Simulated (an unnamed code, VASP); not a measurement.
One calculation of Pb, two programs

The input POSCAR:

```
Pb
1.0
    0.0000000000      3.4295160532      3.4295160532
    3.4295160532      0.0000000000      3.4295160532
    3.4295160532      3.4295160532      0.0000000000
Pb
2
Direct
    0.1250000000      0.1250000000      0.1250000000
    0.8750000000      0.8750000000      0.8750000000
```

Contents of INCAR.step1:

```
PREC     = Accurate       # precision mode
ENCUT    = 520            # plane-wave cutoff, eV
ISMEAR   = -1             # smearing method
SIGMA    = 0.1            # smearing width, eV
LREAL    = F              # projectors in reciprocal space
LASPH    = T              # aspherical terms in the spheres
NELM     = 60             # most SCF steps
NBANDS   = 21             # bands
GGA      = PE             # functional
ALGO     = Normal         # electronic algorithm
EDIFF    = 1E-4           # SCF threshold, eV
LWAVE    = T              # write WAVECAR
LCHARG   = F              # write CHGCAR
```

The input INCAR.step2:

```
PREC     = Accurate       # precision mode
ENCUT    = 520            # plane-wave cutoff, eV
EDIFF    = 1E-7           # SCF threshold, eV
ISMEAR   = -1             # smearing method
SIGMA    = 0.1            # smearing width, eV
LREAL    = F              # projectors in reciprocal space
LASPH    = T              # aspherical terms in the spheres
NELM     = 60             # most SCF steps
ALGO     = Normal         # electronic algorithm
ISIF     = 2              # what is computed and relaxed
LWAVE    = F              # write WAVECAR
LCHARG   = F              # write CHGCAR
METAGGA  = R2SCAN         # meta-GGA
LMIXTAU  = T            
NBANDS   = 21             # bands
ISTART   = 1
```

The input KPOINTS:

```
regular mesh
0
Gamma
  9 9 9
```

Input for the unnamed code:

```yaml
crystal:
  lattice:
    - [0.0, 3.4295160532, 3.4295160532]
    - [3.4295160532, 0.0, 3.4295160532]
    - [3.4295160532, 3.4295160532, 0.0]
  atoms:
    - { symbol: Pb, position: [0.125, 0.125, 0.125] }
    - { symbol: Pb, position: [0.875, 0.875, 0.875] }
hamiltonian:
  xc: r2scan
  pseudopotentials:
    kind: paw
    paw:
      Pb: "pseudopotentials/Pb.paw"
basis:
  ecutwfc: 500
  fft_grid_basis: typed
kpoints:
  mp_grid: { grid: [9, 9, 9], shift: [0, 0, 0] }
magnetization:
  spin_polarized: false
scf:
  occupations: { method: fermi_dirac, width: 0.1 }
  lower_state_search: "off"
output:
  stress: true
```

Alike in both runs: task single point; functional r2SCAN; k mesh 9 × 9 × 9; occupations fermi-dirac, width 0.1 eV; no spin polarisation.

|  | VASP | unnamed code |
| --- | --- | --- |
| version | VASP 6.6.1 | unnamed code |
| potentials or method | VASP PAW PBE potentials, release 64 (Pb_d) | plane waves (500 eV) with PAW, scalar-relativistic |
| plane-wave cutoff (eV) | 520 | 500 |
| valence electrons in the cell | 28 | 28 |

|  | VASP | unnamed code | unnamed code less VASP |
| --- | --- | --- | --- |
| pressure (GPa) | 1.3 | 1.3 | +0.02 |

VASP's potentials were made for PBE, not for r2SCAN. The functional is the same, so the differences come from potentials, cutoffs and numerics.

Spin-orbit coupling is off throughout.

Cost of the runs:

- unnamed code: 10 s of wall time on 1 thread of an Intel Xeon Platinum 8259CL (Skylake/Cascade Lake), started by `dft run input.yaml --threads 1 --pin off --max-ram 3584MiB --backend cpu --events-out ev --progress --plain --runs-dir out`.

Each run was timed once on a shared host, so it is rough. A time includes anything else that the run computed. The unnamed code was a development build. These times show the scale of the cost.
